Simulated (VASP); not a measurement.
Runs of VASP 6.6.1 on Ag. The structure is that of space group Im-3m (No. 229), or close to it. The cells are those of the table. 

```csv
cell,further INCAR settings,gap on the mesh (eV),pressure (GPa)
"a = 2.887 Å, angles 108.2, 108.2, 112.1°, 1 atom",ALGO = Fast; EDIFF = 1e-06; NBANDS = 12,none,-8.6
"a = 2.886 Å, angles 110.1, 110.1, 108.2°, 1 atom",ALGO = Fast; EDIFF = 1e-06; NBANDS = 12,none,-8.6
"a = 2.840 Å, angles 108.8, 108.8, 110.8°, 1 atom",ALGO = Fast; EDIFF = 1e-06; NBANDS = 12,none,(a)
"a = 2.910 Å, angles 108.8, 108.8, 110.8°, 1 atom",ALGO = Fast; EDIFF = 1e-07; NBANDS = 12,none,-10.0
```

Alike in all rows: task single point; level PBEsol; potentials or basis VASP PAW PBE potentials, release 64 (Ag); no spin polarisation; k mesh 26 × 26 × 26; cutoff (eV) 520; smearing gaussian 0.15 eV.

**Question.** Estimate the missing entries.

**Answer.** (a) -5.0.

Caveats: the cell stands under tension; the PAW data sets were made with another functional, which shifts forces and pressure a little.

A k mesh can miss the band edges, and the runs leave out spin-orbit coupling on Ag.

A gap of «none» marks levels without a gap at the run's occupations.

Run times: 4 timed runs behind this (PBEsol single point) took 70 to 80 s of wall time each, on one MPI rank of Intel Xeon 6975P-C (Granite Rapids). Launch command: `mpirun -np 1 vasp_std > vasp.out`. The hosts were shared with other jobs, which can slow a run.
